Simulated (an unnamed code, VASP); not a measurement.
# Two plane-wave programs on Hf3TiN3

```xyz
7
Lattice="3.2090 0.0000 0.0000 0.0000 3.2084 0.0000 0.0000 0.0000 8.6297" Properties=species:S:1:pos:R:3 pbc="T T T"
Hf    0.0000    0.0000    0.0000
Hf    1.6045    1.6042    2.3490
Hf    1.6045    1.6042    6.2808
Ti    0.0000    0.0000    4.3149
N     1.6045    1.6042    0.0000
N     0.0000    0.0000    2.2100
N     0.0000    0.0000    6.4198
```

Change from the starting cell: species swapped into the Mg3BN3 type (Pmmm, No. 47).

Alike in both runs: functional PBE; k mesh 5 × 5 × 2; occupations gaussian, width 0.2 eV; collinear spin.

The unnamed code relaxed the structure, and its values are those at the end. VASP's run is a single point on that final structure, the one shown.

|  | VASP | unnamed code |
| --- | --- | --- |
| version | VASP 6.6.1 | unnamed code |
| potentials or method | VASP PAW PBE potentials, release 64 (Hf_pv, Ti_sv, N) | scalar-relativistic, plane waves, PAW |
| plane-wave cutoff (eV) | 600 | 420 |
| valence electrons in the cell | 57 | 105 |

```csv
,VASP,unnamed code,unnamed code less VASP
gap on the k mesh at the Fermi level (eV),none,none,-
pressure (GPa),-1.5,0.3,+1.75
rms of the force components (eV/Å),0.034,0.004,-0.0295
net moment per atom (μB),0.00,0.00,0.000
```

A gap of «none» marks a metal or a gap that the smearing closes. VASP's potentials hold 57 valence electrons a cell and the unnamed code's 105, so a difference there can come from the potentials and not from the codes. The unnamed code's warnings: seeded moment not kept.

The k mesh is coarse, so the values compare programs but aren't converged. Neither program's run includes spin-orbit coupling.

Time and hardware:

|  | unnamed code | VASP |
| --- | --- | --- |
| wall time | 209 s | not given |
| run on | 1 thread | 1 core |
| processor | Arm Neoverse V2 | virtual AMD Turin |
| launch command | `dft run input.yaml --threads 1 --pin off --max-ram 2560MiB --backend cpu --events-out ev --progress --plain --runs-dir out` | `mpirun -np 1 vasp_std > vasp.out` |

Each time is that of a single run on a host shared with other jobs, which can slow it. The unnamed code's time covers its whole relaxation, of 10 steps. The unnamed code was a development build. These times show the scale of the cost.
